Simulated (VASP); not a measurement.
# InP in VASP: notebook

The runs below take InP through single point, with PBE+D3(BJ), r2SCAN.

Everything below comes from runs of VASP 6.6.1. Logs are shortened: lines on timing, memory, paths and dates and some standing lists are left out, and cuts for length are marked.

### 1 The cell of the first run

The cell holds a slab with vacuum, 2 atoms: a = 4.371 Å, b = 4.371 Å, c = 28.000 Å, α = 90.00°, β = 90.00°, γ = 120.00°.

### 2 Single point, PBE+D3(BJ) (biaxial strain +0.040, then relaxed in part)

INCAR reads:

```
PREC     = Accurate       # precision mode
ENCUT    = 400            # plane-wave cutoff, eV
EDIFF    = 1E-6           # SCF threshold, eV
ISMEAR   = 0              # smearing method
SIGMA    = 0.02           # smearing width, eV
LREAL    = False          # projectors in reciprocal space
LASPH    = True           # aspherical terms in the spheres
NELM     = 120            # most SCF steps
ALGO     = Normal         # electronic algorithm
ISIF     = 2              # what is computed and relaxed
LWAVE    = False          # write WAVECAR
LCHARG   = True           # write CHGCAR
LDIPOL   = True         
IDIPOL   = 3            
DIPOL    = 0.5 0.5 0.500
GGA      = PE             # functional
IVDW     = 12             # dispersion correction
LELF     = True           # ELF
LVHAR    = True         
LVACPOTAV= True         
NBANDS   = 16             # bands
GGA_COMPAT= False        
NELMDL   = -8
```

KPOINTS reads:

```
regular mesh
0
Gamma
  9 9 1
```

POSCAR reads:

```
InP
1.0
    4.3705822809      0.0000000000      0.0000000000
   -2.1852911404      3.7850352846      0.0000000000
    0.0000000000      0.0000000000     28.0000000000
In P
1 1
Direct
    0.3333333333      0.6666666667      0.5071154015
    0.6666666667      0.3333333333      0.4928845985
```

Potentials or basis: VASP PAW PBE potentials, release 64 (In_d, P).

Command:

```sh
$ cat potpaw_PBE.64/In_d/POTCAR potpaw_PBE.64/P/POTCAR > POTCAR
$ mpirun -np 1 vasp_std > vasp.out
```

OUTCAR:

```text
PREC = Accurate
   ENCUT = 400
   EDIFF = 1E-6
   ISMEAR = 0
   LREAL = False
   LASPH = True
   NELM = 120
   ISIF = 2
   GGA = PE
   IVDW = 12
   NELMDL = -8
 IVDW          = 12

 ion  position               nearest neighbor table
   1  0.333  0.667  0.507-   2 2.55   2 2.55   2 2.55
   2  0.667  0.333  0.493-   1 2.55   1 2.55   1 2.55

  LATTYP: Found a hexagonal cell.
 ALAT       =     4.3705822809
 C/A-ratio  =     6.4064690241

  Lattice vectors:

 A1 = (   4.3705822809,   0.0000000000,   0.0000000000)
 A2 = (  -2.1852911404,   3.7850352846,   0.0000000000)
 A3 = (   0.0000000000,   0.0000000000,  28.0000000000)

Analysis of symmetry for initial positions (statically):
=====================================================================
 Subroutine PRICEL returns:
 Original cell was already a primitive cell.

 Routine SETGRP: Setting up the symmetry group for a
 hexagonal supercell.

 Subroutine GETGRP returns: Found  6 space group operations
 (whereof  6 operations were pure point group operations)
 out of a pool of 24 trial point group operations.

The static configuration has the point symmetry C_3v.

Analysis of symmetry for dynamics (positions and initial velocities):
=====================================================================
 Subroutine PRICEL returns:
 Original cell was already a primitive cell.

 Routine SETGRP: Setting up the symmetry group for a
 hexagonal supercell.

 Subroutine GETGRP returns: Found  6 space group operations
 (whereof  6 operations were pure point group operations)
 out of a pool of 24 trial point group operations.

The dynamic configuration has the point symmetry C_3v.

 Subroutine INISYM returns: Found  6 space group operations
 (whereof  6 operations are pure point group operations),
 and found     1 'primitive' translations

----------------------------------------------------------------------------------------

                                     Primitive cell

  volume of cell :     463.1986

  direct lattice vectors                    reciprocal lattice vectors
     4.370582281  0.000000000  0.000000000     0.228802465  0.132099165  0.000000000
    -2.185291140  3.785035285  0.000000000     0.000000000  0.264198330  0.000000000
     0.000000000  0.000000000 28.000000000     0.000000000  0.000000000  0.035714286

  length of vectors
     4.370582281  4.370582281 28.000000000     0.264198330  0.264198330  0.035714286

  position of ions in fractional coordinates (direct lattice)
     0.333333333  0.666666667  0.507115402
[... 71 lines left out ...]
   ISIF   =      2    stress and relaxation
   ISYM   =      2    0-nonsym 1-usesym 2-fastsym
   POTIM  = 0.5000    time-step for ionic-motion
   TEBEG  =    0.0;   TEEND  =   0.0 temperature during run
   PSTRESS=    0.0 pullay stress
   NELECT =      18.0000    total number of electrons
   NUPDOWN=      -1.0000    fix difference up-down
   EMIN   =  10.00;   EMAX   =-10.00  energy-range for DOS
   EFERMI =   0.00;   METHOD = LEGACY
   ISMEAR =     0;   SIGMA  =   0.02  broadening in eV -4-tet -1-fermi 0-gaus
   EFERMI_NEDOS =   21; number of points for ismear=-14 and -15
   IALGO  =     38    algorithm
   IMIX   =      4    mixing-type and parameters
     AMIX     =   0.40;   BMIX     =  1.00
     AMIX_MAG =   1.60;   BMIX_MAG =  1.00
  volume/ion in A,a.u.               =     231.60      1562.91
  Fermi-wavevector in a.u.,A,eV,Ry     =   0.554511  1.047873  4.183548  0.307482
  Thomas-Fermi vector in A             =   1.587848
   LORBIT       =      0    0 simple, 1 ext, 2 COOP (PROOUT), +10 PAW based schemes
   GGA     = PE    functional components
   LHFCALC =     F    Hartree Fock is set to
   AEXX    =    0.0000 exact exchange contribution
   IVDW    =    12    specifies the selected vdW correction
   LEPSILON=     F    determine dielectric tensor
   LRPA    =     F    only Hartree local field effects (RPA)
 non-spin polarized calculation
 Gauss-broadening in eV      SIGMA  =   0.02
  energy-cutoff  :      400.00
  volume of cell :      463.20
 maximum number of plane-waves:      8463
 NGX is ok and might be reduce to    30
   NGX = 15   NGY = 15   NGZ = 91

 dipolmoment           0.000000      0.000000      0.000002 electrons x Angstroem

 number of electron      18.0000006 magnetization

 dipolmoment           0.000000      0.000000     -0.068297 electrons x Angstroem

 Free energy of the ion-electron system (eV)
  ---------------------------------------------------
  ext. energy  EPLUGINS =         0.00000000
  ---------------------------------------------------
  free energy    TOTEN  =        -7.46997598 eV

  energy without entropy =       -7.46997598  energy(sigma->0) =       -7.46997598

 E-fermi :  -3.8883     XC(G=0):  -1.5135

 val. band max:       -4.0262417718   @ k =   0.3333   0.3333   0.0000
 cond. band min:      -3.7358325246   @ k =   0.0000   0.0000   0.0000
 fundamental gap:      0.2904092472
 Fermi energy:        -3.8882805603

 k-point     1 :       0.0000    0.0000    0.0000
  band No.  band energies     occupation
      1     -18.2668      2.00000
      2     -18.1271      2.00000
      3     -18.1271      2.00000
      4     -18.0709      2.00000
      5     -18.0709      2.00000
      6     -13.9217      2.00000
[... 205 lines left out ...]
      3     -18.1159      2.00000
      4     -18.0829      2.00000
      5     -18.0426      2.00000
      6     -12.6656      2.00000
[... 8 lines left out ...]
     15       3.2357      0.00000
     16       3.5809      0.00000

------------------------ aborting loop because EDIFF is reached ----------------------------------------

 Edisp (eV)   -0.23645

 E8    (eV) :    -0.1117

  FORCE on cell =-STRESS in cart. coord.  units (eV):
  Direction    XX          YY          ZZ          XY          YZ          ZX
  --------------------------------------------------------------------------------------
  -------------------------------------------------------------------------------------
  Total      -2.38947    -2.38947    -0.01903    -0.00000    -0.00000     0.00000
  in kB      -8.26502    -8.26502    -0.06582    -0.00000    -0.00000     0.00000
  external pressure =       -5.53 kB  Pullay stress =        0.00 kB

 VOLUME and BASIS-vectors are now :
 -----------------------------------------------------------------------------
  energy-cutoff  :      400.00
  volume of cell :      463.20
      direct lattice vectors                 reciprocal lattice vectors
     4.370582281  0.000000000  0.000000000     0.228802465  0.132099165  0.000000000
    -2.185291140  3.785035285  0.000000000     0.000000000  0.264198330  0.000000000
     0.000000000  0.000000000 28.000000000     0.000000000  0.000000000  0.035714286

 POSITION                                       TOTAL-FORCE (eV/Angst)
 -----------------------------------------------------------------------------------
     -0.00000      2.52336     14.19923         0.000000     -0.000000     -0.004106
      2.18529      1.26168     13.80077        -0.000000      0.000000      0.004106
 -----------------------------------------------------------------------------------
    total drift:                               -0.000000      0.000000     -0.001620

  FREE ENERGIE OF THE ION-ELECTRON SYSTEM (eV)
  ---------------------------------------------------
  free  energy   TOTEN  =        -7.7064227465 eV

  energy  without entropy=       -7.7064227465  energy(sigma->0) =       -7.70642275

 vacuum level on the upper side and lower side of the slab         0.728         1.476
```

Run time: 2.2 min. Hardware: 1 thread of Intel Xeon 8481C, shared host; peak memory 0.45 GiB.

Results:

| Property | Result |
| --- | --- |
| Free energy | -7.7064 eV |
| Largest force | 0.004 eV/Å |
| Band gap on the k mesh | 0.29 eV (least direct gap 0.77 eV) |
| Dispersion energy per atom | -0.118 eV |

Forces on the atoms (eV/Å):
```
In   0.000  0.000 -0.004
P    0.000  0.000  0.004
```

Caveat: the cell differs from its parent crystal (biaxial strain +0.040, then relaxed in part); semilocal functionals underestimate gaps, and a narrow one can read as zero; spin-orbit coupling is left out, which moves the levels of the heavy elements.

### 3 Single point, PBE+D3(BJ) (biaxial strain -0.040, then relaxed in part)

INCAR reads:

```
PREC = Accurate ; ENCUT = 400
EDIFF = 1E-6 ; ISMEAR = 0
SIGMA = 0.02 ; LREAL = False
LASPH = True ; NELM = 120
ALGO = Normal ; ISIF = 2
LWAVE = False ; LCHARG = False
LDIPOL = True ; IDIPOL = 3
DIPOL = 0.5 0.5 0.500 ; GGA = PE
IVDW = 12 ; NBANDS = 16
GGA_COMPAT = False ; NELMDL = -8
```

KPOINTS is that of step 2.

POSCAR reads:

```
InP
1.0
    4.0343836439      0.0000000000      0.0000000000
   -2.0171918219      3.4938787242      0.0000000000
    0.0000000000      0.0000000000     28.0000000000
In P
1 1
Direct
    0.3333333333      0.6666666667      0.5120829616
    0.6666666667      0.3333333333      0.4879170384
```

Potentials or basis: VASP PAW PBE potentials, release 64 (In_d, P).

Command:

```sh
$ cat potpaw_PBE.64/In_d/POTCAR potpaw_PBE.64/P/POTCAR > POTCAR
$ mpirun -np 1 vasp_std > vasp.out
```

It took 2 min on 1 thread of Intel Xeon 8481C, shared host; peak memory 0.41 GiB.

It converged, with:

- Free energy: -7.6983 eV
- Largest force: 0.011 eV/Å
- Band gap on the k mesh: 1.68 eV
- Dispersion energy per atom: -0.142 eV

Forces on the atoms (eV/Å):
```
In   0.000  0.000 -0.011
P    0.000  0.000  0.011
```

Levels at points of the mesh, in eV from the valence-band top:
```
           k point  band 7  band 8  band 9  band 10  band 11  band 12
(0.00, 0.00, 0.00)   -2.63    0.00    0.00     1.68     3.06     4.23
```

Caveat: the cell differs from its parent crystal (biaxial strain -0.040, then relaxed in part); spin-orbit coupling is left out, which moves the levels of the heavy elements.

### 4 Single point, r2SCAN

This run uses another cell than the first one.

POSCAR reads:

```
InP
1.0
    4.2024829624      0.0000000000      0.0000000000
   -2.1012414812      3.6394570044      0.0000000000
    0.0000000000      0.0000000000     28.0000000000
In P
1 1
Direct
    0.3333333333      0.6666666667      0.5090004566
    0.6666666667      0.3333333333      0.4909995434
```

INCAR.step1 reads:

```
SYSTEM = InP
  PREC = Accurate
  ENCUT = 440
  ISMEAR = 0
  SIGMA = 0.02
  LREAL = .FALSE.
  LASPH = .TRUE.
  NELM = 120
  LDIPOL = .TRUE.
  IDIPOL = 3
  DIPOL = 0.5 0.5 0.500
  NBANDS = 16
  GGA = PE
  ALGO = Normal
  EDIFF = 1E-5
  LWAVE = .TRUE.
  LCHARG = .FALSE.
  GGA_COMPAT = .FALSE.
  NELMDL = -8
```

INCAR.step2 reads:

```
SYSTEM = InP
  PREC = Accurate
  ENCUT = 440
  EDIFF = 1E-6
  ISMEAR = 0
  SIGMA = 0.02
  LREAL = .FALSE.
  LASPH = .TRUE.
  NELM = 120
  ALGO = Normal
  ISIF = 2
  LWAVE = .FALSE.
  LCHARG = .FALSE.
  LDIPOL = .TRUE.
  IDIPOL = 3
  DIPOL = 0.5 0.5 0.500
  METAGGA = R2SCAN
  LMIXTAU = .TRUE.
  NBANDS = 16
  ISTART = 1
  GGA_COMPAT = .FALSE.
```

KPOINTS reads:

```
Automatic mesh
0
G
  9 9 1
  0 0 0
```

Command:

```sh
$ cat potpaw_PBE.64/In_d/POTCAR potpaw_PBE.64/P/POTCAR > POTCAR
$ cp INCAR.step1 INCAR
$ mpirun -np 1 vasp_std > vasp.out
$ cp INCAR.step2 INCAR
$ mpirun -np 1 vasp_std > vasp.out
```

It took 5.3 min on 1 thread of Intel Xeon 8481C, shared host; peak memory 0.48 GiB.

Results (log left out):

```yaml
Free_energy: -31.2588 eV
Largest_force: 0.157 eV/Å
Band_gap_on_the_k_mesh: 1.56 eV (least direct gap 1.73 eV)
```

Forces on the atoms (eV/Å):
```
In   0.000  0.000 -0.157
P    0.000  0.000  0.157
```

Levels at points of the mesh, in eV from the valence-band top:
| k point | band 7 | band 8 | band 9 | band 10 | band 11 | band 12 |
| --- | --- | --- | --- | --- | --- | --- |
| (0.00, 0.00, 0.00) | -2.02 | -0.17 | -0.17 | 1.56 | 3.94 | 5.00 |

Caveat: the PAW data sets were made with another functional, which shifts forces and pressure a little; spin-orbit coupling is left out, which moves the levels of the heavy elements.

### 5 Single point, PBE+D3(BJ) (biaxial strain +0.020, then relaxed in part)

INCAR reads:

```
PREC = Accurate ; ENCUT = 400
EDIFF = 1E-6 ; ISMEAR = 0
SIGMA = 0.02 ; LREAL = F
LASPH = T ; NELM = 120
ALGO = Normal ; ISIF = 2
LWAVE = F ; LCHARG = F
LDIPOL = T ; IDIPOL = 3
DIPOL = 0.5 0.5 0.500 ; GGA = PE
IVDW = 12 ; NBANDS = 16
GGA_COMPAT = F ; NELMDL = -8
```

KPOINTS reads:

```
regular mesh
0
Gamma
  9 9 1
```

POSCAR reads:

```
InP
1.0
    4.2865326216      0.0000000000      0.0000000000
   -2.1432663108      3.7122461445      0.0000000000
    0.0000000000      0.0000000000     28.0000000000
In P
1 1
Direct
    0.3333333333      0.6666666667      0.5078912000
    0.6666666667      0.3333333333      0.4921088000
```

Command:

```sh
$ cat potpaw_PBE.64/In_d/POTCAR potpaw_PBE.64/P/POTCAR > POTCAR
$ mpirun -np 1 vasp_std > vasp.out
```

Wall time 2.5 min (1 thread of Intel Xeon (Emerald Rapids), shared host); peak memory 0.41 GiB.

The run converged. Its results:

| Quantity | Value |
| --- | --- |
| Free energy | -7.7768 eV |
| Largest force | 0.003 eV/Å |
| Band gap on the k mesh | 0.70 eV (least direct gap 1.04 eV) |
| Dispersion energy per atom | -0.124 eV |

Forces in eV/Å, atoms in the order of the input:
```
In   0.000  0.000 -0.003
P    0.000  0.000  0.003
```

Levels at points of the mesh, in eV from the valence-band top:
```csv
k point,band 7,band 8,band 9,band 10,band 11,band 12
"(0.00, 0.00, 0.00)",-1.86,-0.35,-0.35,0.70,3.61,4.78
```

Caveat: the cell differs from its parent crystal (biaxial strain +0.020, then relaxed in part); semilocal functionals underestimate gaps, and a narrow one can read as zero; spin-orbit coupling is left out, which moves the levels of the heavy elements.

### 6 The runs side by side

```csv
level,cell,cutoff (eV),gap on the mesh (eV),largest force (eV/Å)
PBE+D3(BJ),"a = 4.371, b = 4.371, c = 28.000 Å, angles 90.0, 90.0, 120.0°, 2 atoms, atomic positions A",400,0.29,-
PBE+D3(BJ),"a = 4.034, b = 4.034, c = 28.000 Å, angles 90.0, 90.0, 120.0°, 2 atoms, atomic positions B",400,1.68,0.01
r2SCAN,"a = 4.202, b = 4.202, c = 28.000 Å, angles 90.0, 90.0, 120.0°, 2 atoms, atomic positions C",440,1.56,0.16
PBE+D3(BJ),"a = 4.287, b = 4.287, c = 28.000 Å, angles 90.0, 90.0, 120.0°, 2 atoms, atomic positions D",400,0.70,-
```

Alike in all rows: task single point; potentials or basis VASP PAW PBE potentials, release 64 (In_d, P); no spin polarisation; k mesh 9 × 9 × 1; smearing gaussian 0.02 eV.

Caveats: spin-orbit coupling is left out, which moves the levels of the heavy elements; semilocal functionals underestimate gaps, and a narrow one can read as zero (at least some runs); the PAW data sets were made with another functional, which shifts forces and pressure a little (at least some runs).

Absolute energies hang on the potentials; compare differences alone.
